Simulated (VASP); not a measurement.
# CdSe (F-43m) in VASP: single point with r2SCAN

Aim: the single point of CdSe with r2SCAN.

All numbers are computed with VASP 6.6.1; they aren't measurements. Logs are shortened: lines on timing, memory, paths and dates and some standing lists are left out, and cuts for length are marked.

## 1. The cell of the first run

The structure is cubic, space group F-43m (No. 216). Conventional cell: a = 6.141 Å, b = 6.141 Å, c = 6.141 Å, α = 90.00°, β = 90.00°, γ = 90.00°. Within 3.5 Å of Cd (site symmetry -43m) lie 4 Se at 2.66 Å. Se (site symmetry -43m) has 4 Cd at 2.66 Å within 3.5 Å.

## 2. Single point, r2SCAN

POSCAR reads:

```
CdSe
1.0
    0.0000000000      3.0702712000      3.0702712000
    3.0702712000      0.0000000000      3.0702712000
    3.0702712000      3.0702712000      0.0000000000
Cd Se
1 1
Direct
    0.0000000000      0.0000000000      0.0000000000
    0.2500000000      0.2500000000      0.2500000000
```

INCAR.step1 reads:

```
PREC = Accurate
ENCUT = 550
ISMEAR = 0
SIGMA = 0.1
LREAL = F
LASPH = T
NELM = 120
NBANDS = 16
GGA = PE
ALGO = Normal
EDIFF = 1E-5
LWAVE = T
LCHARG = F
GGA_COMPAT = F
```

INCAR.step2 reads:

```
PREC = Accurate
ENCUT = 550
EDIFF = 1E-6
ISMEAR = 0
SIGMA = 0.1
LREAL = F
LASPH = T
NELM = 120
ALGO = Normal
ISIF = 2
LWAVE = F
LCHARG = F
METAGGA = R2SCAN
LMIXTAU = T
NBANDS = 16
ISTART = 1
GGA_COMPAT = F
```

KPOINTS reads:

```
Automatic mesh
0
Gamma
  6 6 6
```

Potentials or basis: VASP PAW PBE potentials, release 64 (Cd, Se).

The run is started by

```console
cat potpaw_PBE.64/Cd/POTCAR potpaw_PBE.64/Se/POTCAR > POTCAR
cp INCAR.step1 INCAR
mpirun -np 1 vasp_std > vasp.out
cp INCAR.step2 INCAR
mpirun -np 1 vasp_std > vasp.out
```

OUTCAR:

```text
PREC = Accurate
   ENCUT = 550
   EDIFF = 1E-6
   ISMEAR = 0
   LREAL = F
   LASPH = T
   NELM = 120
   ISIF = 2
   METAGGA = R2SCAN
   ISTART = 1

 ion  position               nearest neighbor table
   1  0.000  0.000  0.000-   2 2.66   2 2.66   2 2.66   2 2.66
   2  0.250  0.250  0.250-   1 2.66   1 2.66   1 2.66   1 2.66

  LATTYP: Found a face centered cubic cell.
 ALAT       =     6.1405424000

  Lattice vectors:

 A1 = (   0.0000000000,   3.0702712000,   3.0702712000)
 A2 = (   3.0702712000,   0.0000000000,   3.0702712000)
 A3 = (   3.0702712000,   3.0702712000,   0.0000000000)

Analysis of symmetry for initial positions (statically):
=====================================================================
 Subroutine PRICEL returns:
 Original cell was already a primitive cell.

 Routine SETGRP: Setting up the symmetry group for a
 face centered cubic supercell.

 Subroutine GETGRP returns: Found 24 space group operations
 (whereof 24 operations were pure point group operations)
 out of a pool of 48 trial point group operations.

The static configuration has the point symmetry T_d .

Analysis of symmetry for dynamics (positions and initial velocities):
=====================================================================
 Subroutine PRICEL returns:
 Original cell was already a primitive cell.

 Routine SETGRP: Setting up the symmetry group for a
 face centered cubic supercell.

 Subroutine GETGRP returns: Found 24 space group operations
 (whereof 24 operations were pure point group operations)
 out of a pool of 48 trial point group operations.

The dynamic configuration has the point symmetry T_d .

 Subroutine INISYM returns: Found 24 space group operations
 (whereof 24 operations are pure point group operations),
 and found     1 'primitive' translations

----------------------------------------------------------------------------------------

                                     Primitive cell

  volume of cell :      57.8842

  direct lattice vectors                    reciprocal lattice vectors
     0.000000000  3.070271200  3.070271200    -0.162852063  0.162852063  0.162852063
     3.070271200  0.000000000  3.070271200     0.162852063 -0.162852063  0.162852063
     3.070271200  3.070271200  0.000000000     0.162852063  0.162852063 -0.162852063

  length of vectors
     4.342019171  4.342019171  4.342019171     0.282068048  0.282068048  0.282068048

  position of ions in fractional coordinates (direct lattice)
     0.000000000  0.000000000  0.000000000
     0.250000000  0.250000000  0.250000000

  ion indices of the primitive-cell ions
   primitive index   ion index
                 1           1
                 2           2

----------------------------------------------------------------------------------------

 KPOINTS: Automatic mesh

Automatic generation of k-mesh.
 Grid dimensions read from file:
 generate k-points for:    6    6    6

 Generating k-lattice:

  Cartesian coordinates                     Fractional coordinates (reciprocal lattice)
    -0.027142011  0.027142011  0.027142011     0.166666667  0.000000000  0.000000000
     0.027142011 -0.027142011  0.027142011     0.000000000  0.166666667  0.000000000
     0.027142011  0.027142011 -0.027142011     0.000000000  0.000000000  0.166666667

  Length of vectors
     0.047011341  0.047011341  0.047011341

  Shift w.r.t. Gamma in fractional coordinates (k-lattice)
     0.000000000  0.000000000  0.000000000

 Subroutine IBZKPT returns following result:
 ===========================================

 Found     16 irreducible k-points:

 Following reciprocal coordinates:
            Coordinates               Weight
  0.000000  0.000000  0.000000      1.000000
  0.166667  0.000000  0.000000      8.000000
  0.333333  0.000000  0.000000      8.000000
  0.500000  0.000000  0.000000      4.000000
  0.166667  0.166667  0.000000      6.000000
  0.333333  0.166667  0.000000     24.000000
[... 8 lines left out ...]
 -0.333333  0.333333  0.166667     24.000000
 -0.333333  0.500000  0.166667     12.000000
   k-points           NKPTS =     16   k-points in BZ     NKDIM =     16   number of bands    NBANDS=     16
   number of dos      NEDOS =    301   number of ions     NIONS =      2
   total plane-waves  NPLWV =  46656
   dimension x,y,z NGX =    36 NGY =   36 NGZ =   36
   dimension x,y,z NGXF=    72 NGYF=   72 NGZF=   72
   ions per type =               1   1
   NGX,Y,Z   is equivalent  to a cutoff of  13.78, 13.78, 13.78 a.u.
   NGXF,Y,Z  is equivalent  to a cutoff of  27.57, 27.57, 27.57 a.u.
 SYSTEM =  unknown system
   PREC   = accura    normal or accurate (medium, high low for compatibility)
   ISTART =      1    job   : 0-new  1-cont  2-samecut
   ICHARG =      0    charge: 1-file 2-atom 10-const
   ISPIN  =      1    spin polarized calculation?
   LNONCOLLINEAR =      F non collinear calculations
   LSORBIT =      F    spin-orbit coupling
   LASPH  =      T    aspherical Exc in radial PAW
   ENCUT  =  550.0 eV  40.42 Ry    6.36 a.u.   8.30  8.30  8.30*2*pi/ulx,y,z
   NELM   =    120;   NELMIN=  2; NELMDL=  0     # of ELM steps
   EDIFF  = 0.1E-05   stopping-criterion for ELM
   LREAL  =      F    real-space projection
   EDIFFG = 0.1E-04   stopping-criterion for IOM
   NSW    =      0    number of steps for IOM
   IBRION =     -1    ionic relax: 0-MD 1-quasi-New 2-CG
   NFREE  =      0    steps in history (QN), initial steepest desc. (CG)
   ISIF   =      2    stress and relaxation
   ISYM   =      2    0-nonsym 1-usesym 2-fastsym
   POTIM  = 0.5000    time-step for ionic-motion
   TEBEG  =    0.0;   TEEND  =   0.0 temperature during run
   PSTRESS=    0.0 pullay stress
   NELECT =      18.0000    total number of electrons
   NUPDOWN=      -1.0000    fix difference up-down
   EMIN   =  10.00;   EMAX   =-10.00  energy-range for DOS
   EFERMI =   0.00;   METHOD = LEGACY
   ISMEAR =     0;   SIGMA  =   0.10  broadening in eV -4-tet -1-fermi 0-gaus
   EFERMI_NEDOS =   21; number of points for ismear=-14 and -15
   IALGO  =     38    algorithm
   IMIX   =      4    mixing-type and parameters
     AMIX     =   0.40;   BMIX     =  1.00
     AMIX_MAG =   1.60;   BMIX_MAG =  1.00
  volume/ion in A,a.u.               =      28.94       195.31
  Fermi-wavevector in a.u.,A,eV,Ry     =   1.109121  2.095935 16.737199  1.230149
  Thomas-Fermi vector in A             =   2.245657
   LORBIT       =      0    0 simple, 1 ext, 2 COOP (PROOUT), +10 PAW based schemes
   METAGGA = R2SCAN    functional components
   LHFCALC =     F    Hartree Fock is set to
   AEXX    =    0.0000 exact exchange contribution
   IVDW    =     0    specifies the selected vdW correction
   LEPSILON=     F    determine dielectric tensor
   LRPA    =     F    only Hartree local field effects (RPA)
 non-spin polarized calculation
 Gauss-broadening in eV      SIGMA  =   0.10
  energy-cutoff  :      550.00
  volume of cell :       57.88
 maximum number of plane-waves:      1711
 NGX is ok and might be reduce to    36

 number of electron      17.9999997 magnetization

 Free energy of the ion-electron system (eV)
  ---------------------------------------------------
  ext. energy  EPLUGINS =         0.00000000
  ---------------------------------------------------
  free energy    TOTEN  =       -35.91323000 eV

  energy without entropy =      -35.91323000  energy(sigma->0) =      -35.91323000

 E-fermi :   0.9030     XC(G=0):  -9.2906

 val. band max:        0.4217748442   @ k =   0.0000   0.0000   0.0000
 cond. band min:       1.4423120762   @ k =   0.0000   0.0000   0.0000
 fundamental gap:      1.0205372320
 Fermi energy:         0.9030371135

 k-point     1 :       0.0000    0.0000    0.0000
  band No.  band energies     occupation
      1     -12.4355      2.00000
      2      -7.6560      2.00000
      3      -7.6560      2.00000
      4      -7.6560      2.00000
      5      -7.2863      2.00000
      6      -7.2863      2.00000
[... 8 lines left out ...]
     15      12.0061      0.00000
     16      12.0061      0.00000

 k-point     2 :       0.1667    0.0000    0.0000
  band No.  band energies     occupation
      1     -12.3478      2.00000
      2      -7.6280      2.00000
      3      -7.6280      2.00000
      4      -7.5645      2.00000
      5      -7.2869      2.00000
      6      -7.2869      2.00000
[... 8 lines left out ...]
     15      11.0162      0.00000
     16      11.3717      0.00000

 k-point     3 :       0.3333    0.0000    0.0000
  band No.  band energies     occupation
      1     -12.1698      2.00000
      2      -7.5806      2.00000
      3      -7.5806      2.00000
      4      -7.2768      2.00000
      5      -7.2768      2.00000
      6      -7.2657      2.00000
[... 8 lines left out ...]
     15      11.4852      0.00000
     16      11.4852      0.00000

 k-point     4 :       0.5000    0.0000    0.0000
  band No.  band energies     occupation
      1     -12.0802      2.00000
      2      -7.5629      2.00000
      3      -7.5629      2.00000
      4      -7.2644      2.00000
      5      -7.2644      2.00000
      6      -7.0030      2.00000
[... 8 lines left out ...]
     15      13.1330      0.00000
     16      13.1330      0.00000

 k-point     5 :       0.1667    0.1667    0.0000
  band No.  band energies     occupation
      1     -12.3188      2.00000
      2      -7.5991      2.00000
      3      -7.5991      2.00000
      4      -7.5750      2.00000
      5      -7.3014      2.00000
      6      -7.2725      2.00000
[... 8 lines left out ...]
     15      12.2557      0.00000
     16      12.6013      0.00000

 k-point     6 :       0.3333    0.1667    0.0000
  band No.  band energies     occupation
      1     -12.1715      2.00000
      2      -7.5646      2.00000
      3      -7.5442      2.00000
      4      -7.3919      2.00000
      5      -7.2604      2.00000
      6      -7.2596      2.00000
[... 8 lines left out ...]
     15      12.4443      0.00000
     16      12.6890      0.00000

 k-point     7 :       0.5000    0.1667    0.0000
  band No.  band energies     occupation
      1     -12.0532      2.00000
      2      -7.5426      2.00000
      3      -7.5217      2.00000
      4      -7.3062      2.00000
      5      -7.2600      2.00000
      6      -6.9858      2.00000
[... 8 lines left out ...]
     15      12.7698      0.00000
     16      13.2301      0.00000

 k-point     8 :      -0.3333    0.1667    0.0000
  band No.  band energies     occupation
      1     -12.0826      2.00000
      2      -7.5433      2.00000
      3      -7.5424      2.00000
      4      -7.2870      2.00000
      5      -7.2860      2.00000
      6      -7.0665      2.00000
[... 8 lines left out ...]
     15      11.9584      0.00000
     16      13.0709      0.00000

 k-point     9 :      -0.1667    0.1667    0.0000
  band No.  band energies     occupation
      1     -12.2301      2.00000
      2      -7.5956      2.00000
      3      -7.5747      2.00000
      4      -7.4231      2.00000
      5      -7.2989      2.00000
      6      -7.2624      2.00000
[... 8 lines left out ...]
     15      11.5679      0.00000
     16      12.9240      0.00000

 k-point    10 :       0.3333    0.3333    0.0000
  band No.  band energies     occupation
      1     -12.0845      2.00000
      2      -7.4733      2.00000
      3      -7.4733      2.00000
      4      -7.4438      2.00000
      5      -7.2447      2.00000
      6      -7.1822      2.00000
[... 8 lines left out ...]
     15      12.9105      0.00000
     16      15.0035      0.00000

 k-point    11 :       0.5000    0.3333    0.0000
  band No.  band energies     occupation
      1     -11.9972      2.00000
      2      -7.4824      2.00000
      3      -7.4405      2.00000
      4      -7.3811      2.00000
      5      -7.2447      2.00000
      6      -6.9535      2.00000
[... 8 lines left out ...]
     15      13.5064      0.00000
     16      14.1610      0.00000

 k-point    12 :      -0.3333    0.3333    0.0000
  band No.  band energies     occupation
      1     -11.9970      2.00000
      2      -7.5085      2.00000
      3      -7.4707      2.00000
      4      -7.3209      2.00000
      5      -7.2724      2.00000
      6      -6.8757      2.00000
[... 8 lines left out ...]
     15      11.7403      0.00000
     16      15.0445      0.00000

 k-point    13 :       0.5000    0.5000    0.0000
  band No.  band energies     occupation
      1     -11.9683      2.00000
      2      -7.4524      2.00000
      3      -7.4033      2.00000
      4      -7.4033      2.00000
      5      -7.2308      2.00000
      6      -6.9366      2.00000
[... 8 lines left out ...]
     15      13.3900      0.00000
     16      14.3308      0.00000

 k-point    14 :       0.5000    0.3333    0.1667
  band No.  band energies     occupation
      1     -12.0548      2.00000
      2      -7.5122      2.00000
      3      -7.5031      2.00000
      4      -7.3488      2.00000
      5      -7.2609      2.00000
      6      -7.0531      2.00000
[... 8 lines left out ...]
     15      13.1216      0.00000
     16      14.0865      0.00000

 k-point    15 :      -0.3333    0.3333    0.1667
  band No.  band energies     occupation
      1     -11.9970      2.00000
      2      -7.5026      2.00000
      3      -7.4790      2.00000
      4      -7.3157      2.00000
      5      -7.2752      2.00000
      6      -6.8750      2.00000
[... 8 lines left out ...]
     15      12.8525      0.00000
     16      13.9944      0.00000

 k-point    16 :      -0.3333    0.5000    0.1667
  band No.  band energies     occupation
      1     -11.9688      2.00000
      2      -7.4668      2.00000
      3      -7.4531      2.00000
      4      -7.3478      2.00000
      5      -7.2596      2.00000
      6      -6.8496      2.00000
[... 8 lines left out ...]
     15      13.7995      0.00000
     16      13.9598      0.00000

------------------------ aborting loop because EDIFF is reached ----------------------------------------

  FORCE on cell =-STRESS in cart. coord.  units (eV):
  Direction    XX          YY          ZZ          XY          YZ          ZX
  --------------------------------------------------------------------------------------
  -------------------------------------------------------------------------------------
  Total        0.0181124      0.0181124      0.0181124     -0.0000000      0.0000000     -0.0000000
  in kB        0.5013326      0.5013326      0.5013326     -0.0000000      0.0000000     -0.0000000
  external PRESSURE =       0.5013326 kB  Pullay stress =       0.0000000 kB

 VOLUME and BASIS-vectors are now :
 -----------------------------------------------------------------------------
  energy-cutoff  :      550.00
  volume of cell :       57.88
      direct lattice vectors                 reciprocal lattice vectors
     0.000000000  3.070271200  3.070271200    -0.162852063  0.162852063  0.162852063
     3.070271200  0.000000000  3.070271200     0.162852063 -0.162852063  0.162852063
     3.070271200  3.070271200  0.000000000     0.162852063  0.162852063 -0.162852063

 POSITION                                       TOTAL-FORCE (eV/Angst)
 -----------------------------------------------------------------------------------
      0.00000      0.00000      0.00000        -0.000000     -0.000000     -0.000000
      1.53514      1.53514      1.53514         0.000000      0.000000      0.000000
 -----------------------------------------------------------------------------------
    total drift:                                0.000000      0.000000      0.000000

  FREE ENERGIE OF THE ION-ELECTRON SYSTEM (eV)
  ---------------------------------------------------
  free  energy   TOTEN  =       -35.9132300025 eV

  energy  without entropy=      -35.9132300025  energy(sigma->0) =      -35.91323000
```

Wall time 2 min (1 thread of Intel Xeon 8481C, shared host); peak memory 0.21 GiB.

Results:

```yaml
Free_energy: -35.9132 eV
Pressure: 0.1 GPa
Band_gap_on_the_k_mesh: 1.02 eV
```

Levels at points of the mesh, in eV from the valence-band top:
```csv
k point,band 7,band 8,band 9,band 10,band 11,band 12
"(0.00, 0.00, 0.00)",0.00,0.00,0.00,1.02,6.47,6.47
"(0.50, 0.00, 0.00)",-4.26,-0.72,-0.72,2.82,6.92,6.92
"(0.50, 0.50, 0.00)",-3.96,-1.79,-1.79,3.50,4.12,9.55
```

Caveat: the PAW data sets were made with another functional, which shifts forces and pressure a little.
